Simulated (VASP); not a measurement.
Write the native input for VASP 6.6.1 that does the following.

```yaml
Task: single point
Functional: PBEsol
Potentials_or_basis: VASP PAW PBE potentials, release 64 (Cd, Te)
Cutoff: 520 eV
k_mesh: 6 × 6 × 4
Occupations: fermi-dirac, width 0.02 eV
Spin: no spin polarisation
Dipole_correction: no
Further_INCAR_settings: ALGO = Normal; EDIFF = 1e-06; NBANDS = 26
```

The structure of CdTe lies in POSCAR:

```
CdTe
1.0
    3.0601333183     -3.0895001817     -0.0000488633
    3.0704486817      3.0997178183      0.0102665000
    0.0101510867      0.0101510867      6.0906520000
Cd Te
2 2
Direct
    0.2770300000      0.7229700000      0.7500000000
    0.7229700000      0.2770300000      0.2500000000
    0.7661370000      0.2338630000      0.7500000000
    0.2338630000      0.7661370000      0.2500000000
```

One way to write it, as run:

INCAR

```
SYSTEM = CdTe
PREC = Accurate ; ENCUT = 520
EDIFF = 1E-6 ; ISMEAR = -1
SIGMA = 0.02 ; LREAL = .FALSE.
LASPH = .TRUE. ; NELM = 80
ALGO = Normal ; ISIF = 2
LWAVE = .FALSE. ; LCHARG = .FALSE.
GGA = PS ; NBANDS = 26
```

KPOINTS

```
Automatic mesh
0
G
  6 6 4
  0 0 0
```

Potentials or basis: VASP PAW PBE potentials, release 64 (Cd, Te).

Launch:

```console
$ cat potpaw_PBE.64/Cd/POTCAR potpaw_PBE.64/Te/POTCAR > POTCAR
$ mpirun -np 1 vasp_std > vasp.out
```

It gave:

The pressure is -3.0 GPa, the largest force is 0.037 eV/Å and the band gap on the k mesh is zero (band 18 reaches 3.69 eV, above the bottom of band 19 at 2.33 eV).

Caveat: the PAW data sets were made with another functional, which shifts forces and pressure a little; spin-orbit coupling is left out, which moves the levels of the heavy elements.

It took 120 s on 1 thread of Intel Xeon 6975P-C, with other jobs on the host, peak memory 0.35 GiB.
